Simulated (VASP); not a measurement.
# CsAg2 in VASP: a series of runs

CsAg2 is run at these levels: PBE; tasks: single point.

All numbers are computed with VASP 6.6.1; they aren't measurements. Logs are shortened: lines on timing, memory, paths and dates and some standing lists are left out, and cuts for length are marked.

## 1. The cell of the first run

The structure is hexagonal, space group P6/mmm (No. 191). The conventional cell has a = 4.850 Å, b = 4.850 Å, c = 5.462 Å, α = 90.00°, β = 90.00°, γ = 120.00°. Within 5.1 Å of Cs (site symmetry 6/mmm) lie 12 Ag at 3.91 Å and 6 Cs at 4.85 Å. Within 3.7 Å of Ag (site symmetry -6m2) lie 3 Ag at 2.80 Å.

## 2. Single point, PBE

File INCAR:

```
SYSTEM = CsAg2
PREC = Accurate
ENCUT = 520
EDIFF = 1E-7
ISMEAR = 0
SIGMA = 0.1
LREAL = .False.
LASPH = .True.
NELM = 100
ALGO = Fast
ISIF = 2
LWAVE = .False.
LCHARG = .False.
GGA = PE
NBANDS = 22
```

File KPOINTS:

```
regular mesh
0
Gamma
  12 12 8
  0 0 0
```

File POSCAR:

```
CsAg2
1.0
    4.8502326448     -0.0000000032      0.0000000000
   -2.4251163196      4.2004246862      0.0000000000
    0.0000000000      0.0000000000      5.4618490275
Cs Ag
1 2
Direct
    0.0000000000      0.0000000000      0.5000000000
    0.3333333333      0.6666666667      1.0000092110
    0.6666666667      0.3333333333     -0.0000092110
```

Potentials or basis: VASP PAW PBE potentials, release 64 (Cs_sv, Ag).

Launch:

```bash
$ cat potpaw_PBE.64/Cs_sv/POTCAR potpaw_PBE.64/Ag/POTCAR > POTCAR
$ mpirun -np 1 vasp_std > vasp.out
```

OUTCAR:

```text
SYSTEM = CsAg2
   PREC = Accurate
   ENCUT = 520
   EDIFF = 1E-7
   ISMEAR = 0
   LREAL = .False.
   LASPH = .True.
   NELM = 100
   ISIF = 2
   GGA = PE

 ion  position               nearest neighbor table
   1  0.000  0.000  0.500-
   2  0.333  0.667  0.000-   3 2.80   3 2.80   3 2.80
   3  0.667  0.333  1.000-   2 2.80   2 2.80   2 2.80

  LATTYP: Found a hexagonal cell.
 ALAT       =     4.8502326448
 C/A-ratio  =     1.1261004219

  Lattice vectors:

 A1 = (   4.8502326448,  -0.0000000032,   0.0000000000)
 A2 = (  -2.4251163196,   4.2004246862,   0.0000000000)
 A3 = (   0.0000000000,   0.0000000000,   5.4618490275)

Analysis of symmetry for initial positions (statically):
=====================================================================
 Subroutine PRICEL returns:
 Original cell was already a primitive cell.

 Routine SETGRP: Setting up the symmetry group for a
 hexagonal supercell.

 Subroutine GETGRP returns: Found 12 space group operations
 (whereof 12 operations were pure point group operations)
 out of a pool of 24 trial point group operations.

The static configuration has the point symmetry D_3d.

Analysis of symmetry for dynamics (positions and initial velocities):
=====================================================================
 Subroutine PRICEL returns:
 Original cell was already a primitive cell.

 Routine SETGRP: Setting up the symmetry group for a
 hexagonal supercell.

 Subroutine GETGRP returns: Found 12 space group operations
 (whereof 12 operations were pure point group operations)
 out of a pool of 24 trial point group operations.

The dynamic configuration has the point symmetry D_3d.

 Subroutine INISYM returns: Found 12 space group operations
 (whereof 12 operations are pure point group operations),
 and found     1 'primitive' translations

----------------------------------------------------------------------------------------

                                     Primitive cell

  volume of cell :     111.2745

  direct lattice vectors                    reciprocal lattice vectors
     4.850232645 -0.000000003  0.000000000     0.206175677  0.119035583  0.000000000
    -2.425116320  4.200424686  0.000000000     0.000000000  0.238071165  0.000000000
[... 77 lines left out ...]
 SYSTEM =  CsAg2
   PREC   = accura    normal or accurate (medium, high low for compatibility)
   ISTART =      0    job   : 0-new  1-cont  2-samecut
   ICHARG =      2    charge: 1-file 2-atom 10-const
   ISPIN  =      1    spin polarized calculation?
   LNONCOLLINEAR =      F non collinear calculations
   LSORBIT =      F    spin-orbit coupling
   LASPH  =      T    aspherical Exc in radial PAW
   ENCUT  =  520.0 eV  38.22 Ry    6.18 a.u.   9.02  9.02 10.16*2*pi/ulx,y,z
   NELM   =    100;   NELMIN=  2; NELMDL= -5     # of ELM steps
   EDIFF  = 0.1E-06   stopping-criterion for ELM
   LREAL  =      F    real-space projection
   EDIFFG = 0.1E-05   stopping-criterion for IOM
   NSW    =      0    number of steps for IOM
   IBRION =     -1    ionic relax: 0-MD 1-quasi-New 2-CG
   NFREE  =      0    steps in history (QN), initial steepest desc. (CG)
   ISIF   =      2    stress and relaxation
   ISYM   =      2    0-nonsym 1-usesym 2-fastsym
   POTIM  = 0.5000    time-step for ionic-motion
   TEBEG  =    0.0;   TEEND  =   0.0 temperature during run
   PSTRESS=    0.0 pullay stress
   NELECT =      31.0000    total number of electrons
   NUPDOWN=      -1.0000    fix difference up-down
   EMIN   =  10.00;   EMAX   =-10.00  energy-range for DOS
   EFERMI =   0.00;   METHOD = LEGACY
   ISMEAR =     0;   SIGMA  =   0.10  broadening in eV -4-tet -1-fermi 0-gaus
   EFERMI_NEDOS =   21; number of points for ismear=-14 and -15
   IALGO  =     68    algorithm
   IMIX   =      4    mixing-type and parameters
     AMIX     =   0.40;   BMIX     =  1.00
     AMIX_MAG =   1.60;   BMIX_MAG =  1.00
  volume/ion in A,a.u.               =      37.09       250.31
  Fermi-wavevector in a.u.,A,eV,Ry     =   1.069211  2.020517 15.554357  1.143213
  Thomas-Fermi vector in A             =   2.204884
   LORBIT       =      0    0 simple, 1 ext, 2 COOP (PROOUT), +10 PAW based schemes
   GGA     = PE    functional components
   LHFCALC =     F    Hartree Fock is set to
   AEXX    =    0.0000 exact exchange contribution
   IVDW    =     0    specifies the selected vdW correction
   LEPSILON=     F    determine dielectric tensor
   LRPA    =     F    only Hartree local field effects (RPA)
 non-spin polarized calculation
 RMM-DIIS sequential band-by-band and
 Gauss-broadening in eV      SIGMA  =   0.10
  energy-cutoff  :      520.00
  volume of cell :      111.27
 maximum number of plane-waves:      3021
   NGX = 17   NGY = 17   NGZ = 21

 number of electron      31.0000010 magnetization

 Free energy of the ion-electron system (eV)
  ---------------------------------------------------
  ext. energy  EPLUGINS =         0.00000000
  ---------------------------------------------------
  free energy    TOTEN  =        -6.05225131 eV

  energy without entropy =       -6.04962750  energy(sigma->0) =       -6.05093941

 E-fermi :   2.8323     XC(G=0):  -8.3584

 val. band max:        2.7238372024   @ k =   0.4167   0.0000   0.5000
 cond. band min:       2.8462116123   @ k =   0.0833   0.0833   0.3750
 fundamental gap:      0.1223744099
 Fermi energy:         2.8323403240

 k-point     1 :       0.0000    0.0000    0.0000
  band No.  band energies     occupation
      1     -19.6006      2.00000
      2      -6.3805      2.00000
      3      -6.3514      2.00000
      4      -6.3514      2.00000
      5      -2.0180      2.00000
      6      -1.4450      2.00000
[... 589 lines left out ...]
     21       7.9904      0.00000
     22       8.9058      0.00000

 [... further k-points ...]
[... 5 lines left out ...]
  --------------------------------------------------------------------------------------
  -------------------------------------------------------------------------------------
  Total       -0.0049017     -0.0049017     -0.0048125     -0.0000000     -0.0000000     -0.0000000
  in kB       -0.0705764     -0.0705764     -0.0692919     -0.0000000     -0.0000000     -0.0000000
  external PRESSURE =      -0.0701482 kB  Pullay stress =       0.0000000 kB

 VOLUME and BASIS-vectors are now :
 -----------------------------------------------------------------------------
  energy-cutoff  :      520.00
  volume of cell :      111.27
      direct lattice vectors                 reciprocal lattice vectors
     4.850232645 -0.000000003  0.000000000     0.206175677  0.119035583  0.000000000
    -2.425116320  4.200424686  0.000000000     0.000000000  0.238071165  0.000000000
     0.000000000  0.000000000  5.461849027     0.000000000  0.000000000  0.183088180

 POSITION                                       TOTAL-FORCE (eV/Angst)
 -----------------------------------------------------------------------------------
      0.00000      0.00000      2.73092         0.000000     -0.000000      0.000000
      0.00000      2.80028      0.00005        -0.000000      0.000000     -0.000089
      2.42512      1.40014      5.46180        -0.000000      0.000000      0.000089
 -----------------------------------------------------------------------------------
    total drift:                               -0.000000      0.000000     -0.000000

  FREE ENERGIE OF THE ION-ELECTRON SYSTEM (eV)
  ---------------------------------------------------
  free  energy   TOTEN  =        -6.0522513141 eV

  energy  without entropy=       -6.0496275005  energy(sigma->0) =       -6.05093941
```

Run time: 2.1 min. Hardware: 1 thread of Intel Xeon 6975P-C (Granite Rapids), shared host; peak memory 0.43 GiB.

What came out:

```
Free energy            : -6.0523 eV
Pressure               : 0.0 GPa
Band gap on the k mesh : zero (an odd number of electrons rules out a gap without spin polarisation)
```

Levels at points of the mesh, in eV from the Fermi level:
| k point | band 11 | band 12 | band 13 | band 14 | band 15 | band 16 | band 17 | band 18 | band 19 | band 20 |
| --- | --- | --- | --- | --- | --- | --- | --- | --- | --- | --- |
| (0.00, 0.00, 0.00) | -3.87 | -3.77 | -3.52 | -3.51 | -3.51 | 2.30 | 2.31 | 2.97 | 2.97 | 5.07 |
| (0.50, 0.00, 0.00) | -3.73 | -3.37 | -3.34 | -3.10 | -1.45 | -1.29 | 1.94 | 2.68 | 2.84 | 5.12 |
| (0.00, 0.00, 0.50) | -3.92 | -3.48 | -3.47 | -3.47 | -2.82 | -0.62 | 4.15 | 4.15 | 4.65 | 4.68 |
| (0.50, 0.00, 0.50) | -3.67 | -3.43 | -3.38 | -3.10 | -1.68 | -0.45 | 1.38 | 1.91 | 2.31 | 5.72 |

Caveat: spin-orbit coupling is left out, which moves the levels of the heavy elements.

## 3. Single point, PBE

File INCAR:

```
PREC     = Accurate       # precision mode
ENCUT    = 520            # plane-wave cutoff, eV
EDIFF    = 1E-6           # SCF threshold, eV
ISMEAR   = 0              # smearing method
SIGMA    = 0.2            # smearing width, eV
LREAL    = F              # projectors in reciprocal space
LASPH    = T              # aspherical terms in the spheres
NELM     = 100            # most SCF steps
ALGO     = Fast           # electronic algorithm
ISIF     = 2              # what is computed and relaxed
LWAVE    = F              # write WAVECAR
LCHARG   = T              # write CHGCAR
GGA      = PE             # functional
LELF     = T              # ELF
LVHAR    = T            
NBANDS   = 40             # bands
```

File KPOINTS:

```
regular mesh
0
Gamma
  6 6 2
```

File POSCAR:

```
CsAg2
1.0
    4.8496322795      0.0030629880      0.0089681603
   -2.4221718880      4.2014693834      0.0032114603
    0.0195522597      0.0191405489     10.9139024198
Cs Ag
2 4
Direct
    0.0000779580      1.0004003630      0.2499414821
   -0.0011991201      0.9999697253      0.7500328421
    0.3336695748      0.6670004918      0.0000573779
    0.3333563038      0.6664316718      0.4999483034
    0.6669109398      0.3328348084      0.4999359674
    0.6671843438      0.3333629396      1.0000840272
```

Potentials or basis: VASP PAW PBE potentials, release 64 (Cs_sv, Ag).

Launch:

```bash
$ cat potpaw_PBE.64/Cs_sv/POTCAR potpaw_PBE.64/Ag/POTCAR > POTCAR
$ mpirun -np 1 vasp_std > vasp.out
```

It took 3 min on 1 thread of Intel Xeon 6975P-C (Granite Rapids), shared host; peak memory 0.49 GiB.

Results (log left out):

```yaml
Free_energy: -12.1369 eV
Pressure: 0.0 GPa
Largest_force: 0.005 eV/Å
Band_gap_on_the_k_mesh: zero (bands 31 and 32 overlap by 2.07 eV)
```

Forces on the atoms (eV/Å):
```
Cs   0.002 -0.001  0.001
Cs   0.005  0.000 -0.001
Ag  -0.002 -0.001 -0.001
Ag  -0.001  0.000  0.000
Ag  -0.002  0.001  0.001
Ag  -0.002  0.001 -0.001
```

Levels at points of the mesh, in eV from the Fermi level:
```
           k point  band 29  band 30  band 31  band 32  band 33  band 34
(0.00, 0.00, 0.00)    -3.36    -2.71    -0.51     2.41     2.42     3.07
(0.50, 0.00, 0.00)    -1.57    -1.34    -1.19    -0.34     1.49     2.02
(0.00, 0.50, 0.00)    -1.57    -1.34    -1.19    -0.34     1.49     2.02
(0.50, 0.50, 0.00)    -1.57    -1.34    -1.18    -0.34     1.49     2.01
(0.00, 0.00, 0.50)    -3.29    -3.29     0.59     0.59     3.44     3.44
(0.50, 0.00, 0.50)    -1.40    -1.40    -0.92    -0.92     2.25     2.26
(0.00, 0.50, 0.50)    -1.40    -1.40    -0.92    -0.92     2.25     2.26
(0.50, 0.50, 0.50)    -1.39    -1.39    -0.92    -0.91     2.26     2.26
```

Caveat: spin-orbit coupling is left out, which moves the levels of the heavy elements.
